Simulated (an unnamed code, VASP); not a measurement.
# Ru: VASP beside the unnamed code

```
Ru
1.0
     4.78957    0.00000    0.00000
     0.00000    4.78957    0.00000
     0.00000    0.00000    4.78957
Ru
8
Direct
  0.50000 0.50000 0.50000
  0.00000 0.00000 0.00000
  0.25000 0.00000 0.50000
  0.50000 0.25000 0.00000
  0.50000 0.75000 0.00000
  0.75000 0.00000 0.50000
  0.00000 0.50000 0.75000
  0.00000 0.50000 0.25000
```

Alike in both runs: task relaxation of cell and atoms; functional r2SCAN; k mesh 8 × 8 × 8; occupations gaussian, width 0.1 eV; no spin polarisation.

|  | VASP | unnamed code |
| --- | --- | --- |
| version | VASP 6.6.1 | unnamed code |
| potentials or method | VASP PAW PBE potentials, release 64 (Ru_pv) | scalar-relativistic, plane waves, PAW |
| plane-wave cutoff (eV) | 600 | 500 |
| valence electrons in the cell | 112 | 128 |

The unnamed code gave:

```
gap on the k mesh at the Fermi level, each at its own relaxed structure (eV)  : none
relaxed volume (Å³/atom)                                                      : 13.92
relaxed length of the cell vector where the two differ most in proportion (Å) : 4.811
```

Question: Estimate VASP's values.

Answer: gap on the k mesh at the Fermi level, each at its own relaxed structure (eV): none; relaxed volume (Å³/atom): 13.98; relaxed length of the cell vector where the two differ most in proportion (Å): 4.818.

VASP's potentials were made for PBE, not for r2SCAN. A gap of «none» marks a metal or a gap that the smearing closes. VASP's potentials hold 112 valence electrons a cell and the unnamed code's 128, so a difference there can come from the potentials and not from the codes.
